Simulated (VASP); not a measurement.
# GaAs (I-4m2) in VASP: relaxation of the atoms with PBE

Aim: the relaxation of the atoms of GaAs with PBE.

Everything below comes from runs of VASP 6.6.1. Logs are shortened: lines on timing, memory, paths and dates and some standing lists are left out, and cuts for length are marked.

## (1) The cell of the first run

The structure is tetragonal, space group I-4m2 (No. 119). The conventional cell has a = 3.998 Å, b = 3.998 Å, c = 5.597 Å, α = 90.00°, β = 90.00°, γ = 90.00°. Within 3.2 Å of Ga (site symmetry -4m2) lie 4 As at 2.44 Å. As (site symmetry -4m2) has 4 Ga at 2.44 Å within 3.2 Å.

## (2) Relaxation of the atoms, PBE (z stretched by -1 %)

INCAR

```
SYSTEM = GaAs
  PREC = Accurate
  ENCUT = 520
  EDIFF = 1E-7
  ISMEAR = -1
  SIGMA = 0.02
  LREAL = .False.
  LASPH = .True.
  NELM = 60
  ALGO = Normal
  ISIF = 2
  LWAVE = .False.
  LCHARG = .False.
  GGA = PE
  IBRION = 2
  NSW = 80
  EDIFFG = -0.02
```

KPOINTS

```
Automatic mesh
0
Gamma
  13 13 13
  0 0 0
```

POSCAR

```
GaAs
1.0
    0.0000000000      2.8268500000      2.7985815000
    2.8268500000      0.0000000000      2.7985815000
    2.8268500000      2.8268500000      0.0000000000
Ga As
1 1
Direct
    0.0000000000      0.0000000000      0.0000000000
    0.2500000000      0.2500000000      0.2500000000
```

Potentials or basis: VASP PAW PBE potentials, release 64 (Ga_d, As).

Run with:

```console
$ cat potpaw_PBE.64/Ga_d/POTCAR potpaw_PBE.64/As/POTCAR > POTCAR
$ mpirun -np 1 vasp_std > vasp.out
```

OUTCAR:

```text
SYSTEM = GaAs
   PREC = Accurate
   ENCUT = 520
   EDIFF = 1E-7
   ISMEAR = -1
   LREAL = .False.
   LASPH = .True.
   NELM = 60
   ISIF = 2
   GGA = PE
   IBRION = 2
   NSW = 80
   EDIFFG = -0.02

 ion  position               nearest neighbor table
   1  0.000  0.000  0.000-   2 2.44   2 2.44   2 2.44   2 2.44
   2  0.250  0.250  0.250-   1 2.44   1 2.44   1 2.44   1 2.44

  LATTYP: Found a body centered tetragonal cell.
 ALAT       =     3.9977696088
 C/A-ratio  =     1.4000714267

  Lattice vectors:

 A1 = (   0.0000000000,  -2.8268500000,  -2.7985815000)
 A2 = (   0.0000000000,   2.8268500000,  -2.7985815000)
 A3 = (   2.8268500000,   0.0000000000,   2.7985815000)

Analysis of symmetry for initial positions (statically):
=====================================================================
 Subroutine PRICEL returns:
 Original cell was already a primitive cell.

 Routine SETGRP: Setting up the symmetry group for a
 body centered tetragonal supercell.

 Subroutine GETGRP returns: Found  8 space group operations
 (whereof  8 operations were pure point group operations)
 out of a pool of 16 trial point group operations.

The static configuration has the point symmetry D_2d.

Analysis of symmetry for dynamics (positions and initial velocities):
=====================================================================
 Subroutine PRICEL returns:
 Original cell was already a primitive cell.

 Routine SETGRP: Setting up the symmetry group for a
 body centered tetragonal supercell.

 Subroutine GETGRP returns: Found  8 space group operations
 (whereof  8 operations were pure point group operations)
 out of a pool of 16 trial point group operations.

The dynamic configuration has the point symmetry D_2d.

 Subroutine INISYM returns: Found  8 space group operations
 (whereof  8 operations are pure point group operations),
 and found     1 'primitive' translations

----------------------------------------------------------------------------------------

                                     Primitive cell

  volume of cell :      44.7274

  direct lattice vectors                    reciprocal lattice vectors
     0.000000000  2.826850000  2.798581500    -0.176875321  0.176875321  0.178661940
     2.826850000  0.000000000  2.798581500     0.176875321 -0.176875321  0.178661940
     2.826850000  2.826850000  0.000000000     0.176875321  0.176875321 -0.178661940

  length of vectors
     3.977830984  3.977830984  3.997769609     0.307392008  0.307392008  0.307392008

  position of ions in fractional coordinates (direct lattice)
     0.000000000  0.000000000  0.000000000
     0.250000000  0.250000000  0.250000000

  ion indices of the primitive-cell ions
   primitive index   ion index
                 1           1
                 2           2

----------------------------------------------------------------------------------------

 KPOINTS: Automatic mesh

Automatic generation of k-mesh.
 Grid dimensions read from file:
 generate k-points for:   13   13   13

 Generating k-lattice:

  Cartesian coordinates                     Fractional coordinates (reciprocal lattice)
    -0.013605794  0.013605794  0.013743226     0.076923077  0.000000000  0.000000000
     0.013605794 -0.013605794  0.013743226     0.000000000  0.076923077  0.000000000
     0.013605794  0.013605794 -0.013743226     0.000000000  0.000000000  0.076923077

  Length of vectors
     0.023645539  0.023645539  0.023645539

  Shift w.r.t. Gamma in fractional coordinates (k-lattice)
     0.000000000  0.000000000  0.000000000

 Subroutine IBZKPT returns following result:
 ===========================================

 Found    196 irreducible k-points:

 Following reciprocal coordinates:
            Coordinates               Weight
  0.000000  0.000000  0.000000      1.000000
  0.076923  0.000000  0.000000      8.000000
  0.153846 -0.000000  0.000000      8.000000
  0.230769  0.000000  0.000000      8.000000
  0.307692 -0.000000  0.000000      8.000000
  0.384615  0.000000  0.000000      8.000000
[... 16 lines left out ...]
  0.384615  0.153846  0.000000      8.000000
  0.461538  0.153846  0.000000      8.000000
 [... further k-points ...]
   k-points           NKPTS =    196   k-points in BZ     NKDIM =    196   number of bands    NBANDS=     13
   number of dos      NEDOS =    301   number of ions     NIONS =      2
   total plane-waves  NPLWV =  27000
   dimension x,y,z NGX =    30 NGY =   30 NGZ =   30
   dimension x,y,z NGXF=    60 NGYF=   60 NGZF=   60
   ions per type =               1   1
   NGX,Y,Z   is equivalent  to a cutoff of  12.54, 12.54, 12.48 a.u.
   NGXF,Y,Z  is equivalent  to a cutoff of  25.08, 25.08, 24.95 a.u.
 SYSTEM =  GaAs
   PREC   = accura    normal or accurate (medium, high low for compatibility)
   ISTART =      0    job   : 0-new  1-cont  2-samecut
   ICHARG =      2    charge: 1-file 2-atom 10-const
   ISPIN  =      1    spin polarized calculation?
   LNONCOLLINEAR =      F non collinear calculations
   LSORBIT =      F    spin-orbit coupling
   LASPH  =      T    aspherical Exc in radial PAW
   ENCUT  =  520.0 eV  38.22 Ry    6.18 a.u.   7.40  7.40  7.43*2*pi/ulx,y,z
   NELM   =     60;   NELMIN=  2; NELMDL= -5     # of ELM steps
   EDIFF  = 0.1E-06   stopping-criterion for ELM
   LREAL  =      F    real-space projection
   EDIFFG = -.2E-01   stopping-criterion for IOM
   NSW    =     80    number of steps for IOM
   IBRION =      2    ionic relax: 0-MD 1-quasi-New 2-CG
   NFREE  =      1    steps in history (QN), initial steepest desc. (CG)
   ISIF   =      2    stress and relaxation
   ISYM   =      2    0-nonsym 1-usesym 2-fastsym
   POTIM  = 0.5000    time-step for ionic-motion
   TEBEG  =    0.0;   TEEND  =   0.0 temperature during run
   PSTRESS=    0.0 pullay stress
   NELECT =      18.0000    total number of electrons
   NUPDOWN=      -1.0000    fix difference up-down
   EMIN   =  10.00;   EMAX   =-10.00  energy-range for DOS
   EFERMI =   0.00;   METHOD = LEGACY
   ISMEAR =    -1;   SIGMA  =   0.02  broadening in eV -4-tet -1-fermi 0-gaus
   EFERMI_NEDOS =   21; number of points for ismear=-14 and -15
   IALGO  =     38    algorithm
   IMIX   =      4    mixing-type and parameters
     AMIX     =   0.40;   BMIX     =  1.00
     AMIX_MAG =   1.60;   BMIX_MAG =  1.00
  volume/ion in A,a.u.               =      22.36       150.92
  Fermi-wavevector in a.u.,A,eV,Ry     =   1.208670  2.284056 19.876531  1.460884
  Thomas-Fermi vector in A             =   2.344271
   LORBIT       =      0    0 simple, 1 ext, 2 COOP (PROOUT), +10 PAW based schemes
   GGA     = PE    functional components
   LHFCALC =     F    Hartree Fock is set to
   AEXX    =    0.0000 exact exchange contribution
   IVDW    =     0    specifies the selected vdW correction
   LEPSILON=     F    determine dielectric tensor
   LRPA    =     F    only Hartree local field effects (RPA)
 conjugate gradient relaxation of ions
 non-spin polarized calculation
  energy-cutoff  :      520.00
  volume of cell :       44.73
 maximum number of plane-waves:      1243
 NGX is ok and might be reduce to    30

 number of electron      18.0000003 magnetization

 Free energy of the ion-electron system (eV)
  ---------------------------------------------------
  ext. energy  EPLUGINS =         0.00000000
  ---------------------------------------------------
  free energy    TOTEN  =        -8.24044763 eV

  energy without entropy =       -8.24044763  energy(sigma->0) =       -8.24044763

 E-fermi :   4.3440     XC(G=0):  -9.6338

 val. band max:        4.0636903334   @ k =   0.0000   0.0000   0.0000
 cond. band min:       4.6218574781   @ k =   0.0000   0.0000   0.0000
 fundamental gap:      0.5581671448
 Fermi energy:         4.3440162934

 k-point     1 :       0.0000    0.0000    0.0000
  band No.  band energies     occupation
      1     -10.7991      2.00000
      2     -10.7991      2.00000
      3     -10.7966      2.00000
      4     -10.7174      2.00000
      5     -10.7158      2.00000
      6      -8.7724      2.00000
      7       4.0066      2.00000
      8       4.0066      2.00000
      9       4.0637      2.00000
     10       4.6219      0.00000
     11       7.7405      0.00000
     12       7.7675      0.00000
     13       7.7675      0.00000

 k-point     2 :       0.0769    0.0000    0.0000
  band No.  band energies     occupation
      1     -10.8041      2.00000
      2     -10.7976      2.00000
      3     -10.7958      2.00000
      4     -10.7175      2.00000
      5     -10.7158      2.00000
      6      -8.7015      2.00000
      7       2.9399      2.00000
      8       3.9055      2.00000
      9       3.9474      2.00000
     10       5.3861      0.00000
     11       7.8704      0.00000
     12       7.9142      0.00000
     13       7.9179      0.00000

 k-point     3 :       0.1538   -0.0000    0.0000
  band No.  band energies     occupation
      1     -10.8189      2.00000
      2     -10.7937      2.00000
      3     -10.7921      2.00000
      4     -10.7177      2.00000
      5     -10.7158      2.00000
      6      -8.4940      2.00000
      7       1.5431      2.00000
      8       3.6605      2.00000
      9       3.7107      2.00000
     10       5.7072      0.00000
     11       8.2415      0.00000
     12       8.2543      0.00000
     13       8.5746      0.00000
[... 305 lines left out ...]
 k-point    23 :       0.3846    0.1538    0.0000
  band No.  band energies     occupation
      1     -10.8731      2.00000
      2     -10.7765      2.00000
      3     -10.7739      2.00000
      4     -10.7246      2.00000
      5     -10.7094      2.00000
      6      -7.3839      2.00000
      7      -1.4093      2.00000
      8       1.9782      2.00000
      9       2.3788      2.00000
     10       6.4225      0.00000
     11       8.2076      0.00000
     12       9.9122      0.00000
     13       9.9123      0.00000

 k-point    24 :       0.4615    0.1538    0.0000
  band No.  band energies     occupation
      1     -10.8823      2.00000
      2     -10.7747      2.00000
      3     -10.7719      2.00000
      4     -10.7223      2.00000
      5     -10.7095      2.00000
      6      -6.9944      2.00000
      7      -2.1929      2.00000
      8       1.6515      2.00000
      9       2.3525      2.00000
     10       6.3156      0.00000
     11       8.4260      0.00000
     12       9.7342      0.00000
     13      10.7251      0.00000

 [... further k-points ...]

------------------------ aborting loop because EDIFF is reached ----------------------------------------

  FORCE on cell =-STRESS in cart. coord.  units (eV):
  Direction    XX          YY          ZZ          XY          YZ          ZX
  --------------------------------------------------------------------------------------
  -------------------------------------------------------------------------------------
  Total        1.1395470      1.1395470      1.3007922      0.0000000      0.0000000      0.0000000
  in kB       40.8196553     40.8196553     46.5956134      0.0000000      0.0000000      0.0000000
  external PRESSURE =      42.7449746 kB  Pullay stress =       0.0000000 kB

 VOLUME and BASIS-vectors are now :
 -----------------------------------------------------------------------------
  energy-cutoff  :      520.00
  volume of cell :       44.73
      direct lattice vectors                 reciprocal lattice vectors
     0.000000000  2.826850000  2.798581500    -0.176875321  0.176875321  0.178661940
     2.826850000  0.000000000  2.798581500     0.176875321 -0.176875321  0.178661940
     2.826850000  2.826850000  0.000000000     0.176875321  0.176875321 -0.178661940

 POSITION                                       TOTAL-FORCE (eV/Angst)
 -----------------------------------------------------------------------------------
      0.00000      0.00000      0.00000        -0.000000     -0.000000     -0.000000
      1.41342      1.41342      1.39929         0.000000      0.000000      0.000000
 -----------------------------------------------------------------------------------
    total drift:                                0.000002      0.000002      0.000001

  FREE ENERGIE OF THE ION-ELECTRON SYSTEM (eV)
  ---------------------------------------------------
  free  energy   TOTEN  =        -8.2404476305 eV

  energy  without entropy=       -8.2404476300  energy(sigma->0) =       -8.24044763

 reached required accuracy - stopping structural energy minimisation
```

Wall time 2.8 min (1 thread of Oxide Virtual Turin-like, shared host); peak memory 0.23 GiB.

What came out:

```yaml
Free_energy: -8.2404 eV
Pressure_after_relaxing: 4.3 GPa
Band_gap_on_the_k_mesh: 0.56 eV
```

Stress tensor (GPa, compression positive):
```
4.08 0.00 0.00
0.00 4.08 0.00
0.00 0.00 4.66
```

Final structure:
```xyz
2
Lattice="0.0000 2.8268 2.7986 2.8268 0.0000 2.7986 2.8268 2.8268 0.0000" Properties=species:S:1:pos:R:3 pbc="T T T"
Ga    0.0000    0.0000    0.0000
As    1.4134    1.4134    1.3993
```

Levels at points of the mesh, in eV from the valence-band top:
| k point | band 6 | band 7 | band 8 | band 9 | band 10 | band 11 | band 12 | band 13 |
| --- | --- | --- | --- | --- | --- | --- | --- | --- |
| (0.00, 0.00, 0.00) | -12.84 | -0.06 | -0.06 | 0.00 | 0.56 | 3.68 | 3.70 | 3.70 |

Caveat: the cell differs from its parent crystal (z stretched by -1 %); semilocal functionals underestimate gaps, and a narrow one can read as zero. A k mesh can miss the band edges.
